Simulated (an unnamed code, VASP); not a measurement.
# Mn2RuSe4: VASP beside the unnamed code

```xyz
7
Lattice="6.1952 0.0000 0.0000 -3.0976 5.3652 0.0000 0.0000 0.0000 4.5442" Properties=species:S:1:pos:R:3 pbc="T T T"
Mn    0.0000    3.5768    2.2721
Mn    3.0976    1.7884    2.2721
Ru    0.0000    0.0000    2.2721
Se    3.0976    0.0000    2.2721
Se   -1.5488    2.6826    2.2721
Se    1.5488    2.6826    2.2721
Se    0.0000    0.0000    0.0000
```

Alike in both runs: task relaxation of cell and atoms; functional PBE; k mesh 2 × 2 × 3; occupations gaussian, width 0.15 eV; collinear spin.

|  | VASP | unnamed code |
| --- | --- | --- |
| version | VASP 6.6.1 | unnamed code |
| potentials or method | VASP PAW PBE potentials, release 64 (Mn_pv, Ru_pv, Se) | scalar-relativistic, plane waves, PAW |
| plane-wave cutoff (eV) | 600 | 420 |
| valence electrons in the cell | 64 | 110 |

VASP gave:

- gap on the k mesh at the Fermi level, each at its own relaxed structure (eV): none
- net moment per atom (μB): 1.33
- size of the moment on the site where the two differ most (μB): 3.81
- relaxed volume (Å³/atom): 35.46
- relaxed length of the cell vector where the two differ most in proportion (Å): 7.937

Q: What did the unnamed code give for the same quantities?

A: gap on the k mesh at the Fermi level, each at its own relaxed structure (eV): none; net moment per atom (μB): 1.33; size of the moment on the site where the two differ most (μB): 3.57; relaxed volume (Å³/atom): 35.34; relaxed length of the cell vector where the two differ most in proportion (Å): 7.924.

Site moments also hang on the region over which each program counts them. A gap of «none» marks a metal or a gap that the smearing closes. VASP's potentials hold 64 valence electrons a cell and the unnamed code's 110, so a difference there can come from the potentials and not from the codes.

The k mesh is coarse, so the values compare programs but aren't converged. Noted on VASP's run: the volume moved by over 15 %.

Cost of the runs:

|  | VASP | unnamed code |
| --- | --- | --- |
| wall time | not given | 268 s |
| run on | 1 core | 1 thread |
| processor | Intel Xeon Platinum 8375C (Ice Lake) | Intel Xeon at 2.5 GHz (Skylake/Cascade Lake) |
| launch command | `mpirun -np 1 vasp_std > vasp.out` | `dft run input.yaml --threads 1 --pin off --max-ram 2560MiB --backend cpu --events-out ev --progress --plain --runs-dir out` |

Each time is that of a single run on a shared host, so it is rough. The unnamed code's time covers its whole relaxation, of 11 steps. The unnamed code was a development build.
